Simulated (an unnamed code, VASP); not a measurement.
# One calculation of Al2Ru, two programs

```
Ru Al
1.0
    -1.56042    1.56042    4.22181
     1.56042   -1.56042    4.22181
     1.56042    1.56042   -4.22181
Ru Al
1 2
Direct
  0.00000 0.00000 0.00000
  0.34080 0.34080 0.00000
  0.65920 0.65920 0.00000
```

Alike in both runs: functional PBEsol; k mesh 9 × 9 × 9; occupations fermi-dirac, width 0.05 eV; no spin polarisation.

|  | VASP | unnamed code |
| --- | --- | --- |
| version | VASP 6.6.1 | unnamed code |
| potentials or method | VASP PAW PBE potentials, release 64 (Ru_pv, Al), cutoff 500 eV | all-electron LAPW, scalar-relativistic |
| task | single point | band structure |

The unnamed code gave:

| Item | Value |
| --- | --- |
| gap on the k mesh at the Fermi level (eV) | none |
| pressure (GPa) | -0.5 |
| traceless stress, the component that is largest in VASP (GPa) | -0.57 |
| rms of the force components (eV/Å) | 0.026 |

Estimate VASP's values.

gap on the k mesh at the Fermi level (eV): none; pressure (GPa): -0.3; traceless stress, the component that is largest in VASP (GPa): -0.55; rms of the force components (eV/Å): 0.026.

VASP's potentials were made for PBE, not for PBEsol. Atom by atom the forces differ by 0.000 eV/Å (rms over components). A gap of «none» marks a metal or a gap that the smearing closes. The unnamed code ran all-electron here, and VASP with PAW potentials.

Noted on the unnamed code's run: the k mesh is thin for a metal, which can move the energy by tens of meV per atom.

Time and hardware:

- unnamed code: 12 s of wall time on 2 threads of an Arm Neoverse V2, started by `dft run input.yaml --threads 2 --pin off --max-ram 8192MiB --backend cpu --events-out ev --progress --plain --runs-dir out`.

Each time is that of a single run on a host shared with other jobs, which can slow it. A time includes anything else that the run computed. The unnamed code was a development build.
